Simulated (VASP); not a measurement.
Crystal: ZrB2.

```
CELL_PARAMETERS angstrom
3.65933 -2.07514 0.00000
3.65933 2.07514 0.00000
0.00000 0.00000 4.04157
ATOMIC_POSITIONS crystal
Zr 0.78000 0.22000 0.75000
Zr 0.22000 0.78000 0.25000
B 0.89000 0.45000 0.25000
B 0.55000 0.11000 0.25000
B 0.45000 0.89000 0.75000
B 0.11000 0.55000 0.75000
```

```yaml
Program: VASP 6.6.1
Task: relaxation of cell and atoms
Functional: r2SCAN
Potentials_or_basis: VASP PAW PBE potentials, release 64 (Zr_sv, B)
Cutoff: 600 eV
k_mesh: 6 × 6 × 4
Occupations: gaussian, width 0.1 eV
Spin: no spin polarisation
```

At the start: pressure 33.6 GPa; volume 10.23 Å³/atom.

Question: Where does the relaxation end?

Answer: Over 20 steps the energy falls by 1357.5 meV/atom and the volume is 12.25 Å³/atom (+19.7 %); space group Fmmm (No. 69, to 0.05 Å).

The path:
| step | energy change (eV) | largest force (eV/Å) | pressure (GPa) | volume (Å³) |
| --- | --- | --- | --- | --- |
| 1 | 0.0000 | 2.3855 | 33.56 | 61.38 |
| 2 | -1.9832 | 1.3392 | -17.97 | 82.36 |
| 3 | -2.1340 | 1.5665 | -11.30 | 77.44 |
| 4 | -5.0214 | 1.2780 | -21.87 | 80.22 |
| 5 | -2.8011 | 3.5836 | 14.16 | 79.40 |
| 6 | -6.2936 | 0.9979 | -22.71 | 81.06 |
| 7 | -7.3491 | 1.0456 | 13.30 | 69.29 |
| 8 | -7.6980 | 0.8441 | -1.46 | 72.70 |
| 9 | -7.8952 | 0.7401 | 0.84 | 72.18 |
| 10 | -7.9324 | 0.7196 | 2.75 | 71.82 |
| 11 | -8.0209 | 0.5487 | 0.30 | 72.99 |
| 12 | -8.0752 | 0.4385 | -3.15 | 74.73 |
| 13 | -8.1211 | 0.3100 | 0.96 | 73.58 |
| 14 | -8.1211 | 0.3116 | 0.85 | 73.61 |
| 15 | -8.1399 | 0.1354 | 0.06 | 73.76 |
| 16 | -8.1419 | 0.1482 | -0.30 | 73.83 |
| 17 | -8.1439 | 0.0748 | -0.04 | 73.63 |
| 18 | -8.1446 | 0.0418 | 0.23 | 73.42 |
| 19 | -8.1448 | 0.0230 | -0.28 | 73.55 |
| 20 | -8.1449 | 0.0218 | -0.07 | 73.50 |

Final structure:
```
CELL_PARAMETERS angstrom
4.38982 -2.60474 0.00000
4.38982 2.60474 0.00000
0.00000 0.00000 3.21394
ATOMIC_POSITIONS crystal
Zr 0.74965 0.25035 0.75000
Zr 0.25035 0.74965 0.25000
B 0.96258 0.46420 0.25000
B 0.53580 0.03742 0.25000
B 0.46420 0.96258 0.75000
B 0.03742 0.53580 0.75000
```

Caveat: the k points lie up to 0.49 Å⁻¹ apart in the final cell; the volume moved by over 15 % at a fixed basis, so the end points are rough; the PAW data sets were made with another functional, which shifts forces and pressure a little.

The r2SCAN cell relaxation behind this (6 atoms in its input) took 29 min of wall time on one MPI rank of Intel Xeon Platinum 8481C (Sapphire Rapids). The command was `mpirun -np 1 vasp_std > vasp.out`. The host was shared, so the time is rough.
